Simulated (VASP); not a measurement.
Wanted: the native input for a VASP 6.6.1 run.

| Item | Value |
| --- | --- |
| Task | single point |
| Functional | LDA |
| Potentials or basis | VASP PAW LDA potentials, release 64 (Cu) |
| Cutoff | 600 eV |
| k mesh | 8 × 8 × 8 |
| Occupations | gaussian, width 0.1 eV |
| Spin | no spin polarisation |
| Dipole correction | no |
| Further INCAR settings | ALGO = Normal; EDIFF = 1e-06; NBANDS = 12 |

The structure of Cu lies in POSCAR:

```
Cu
1.0
    0.0000000000      1.7850000000      1.7850000000
    1.7850000000      0.0000000000      1.7850000000
    1.7850000000      1.7850000000      0.0000000000
Cu
1
Direct
    0.0000000000      0.0000000000      0.0000000000
```

One way to write it, as run:

INCAR

```
PREC     = Accurate       # precision mode
ENCUT    = 600            # plane-wave cutoff, eV
EDIFF    = 1E-6           # SCF threshold, eV
ISMEAR   = 0              # smearing method
SIGMA    = 0.1            # smearing width, eV
LREAL    = False          # projectors in reciprocal space
LASPH    = True           # aspherical terms in the spheres
NELM     = 120            # most SCF steps
ALGO     = Normal         # electronic algorithm
ISIF     = 2              # what is computed and relaxed
LWAVE    = False          # write WAVECAR
LCHARG   = True           # write CHGCAR
GGA      = CA             # functional
LELF     = True           # ELF
LVHAR    = True         
NBANDS   = 12             # bands
GGA_COMPAT= False
```

KPOINTS

```
Automatic mesh
0
Gamma
  8 8 8
```

Potentials or basis: VASP PAW LDA potentials, release 64 (Cu).

Launch:

```console
$ cat potpaw_LDA.64/Cu/POTCAR > POTCAR
$ mpirun -np 1 vasp_std > vasp.out
```

It gave:

* Pressure: -5.6 GPa
* Band gap on the k mesh: zero (an odd number of electrons rules out a gap without spin polarisation)

Caveat: the k points lie up to 0.38 Å⁻¹ apart, too coarse for converged energies and pressures of a metal.

Run time: 5.7 s on 1 thread of Intel Xeon 8481C, with other jobs on the host, peak memory 0.12 GiB.
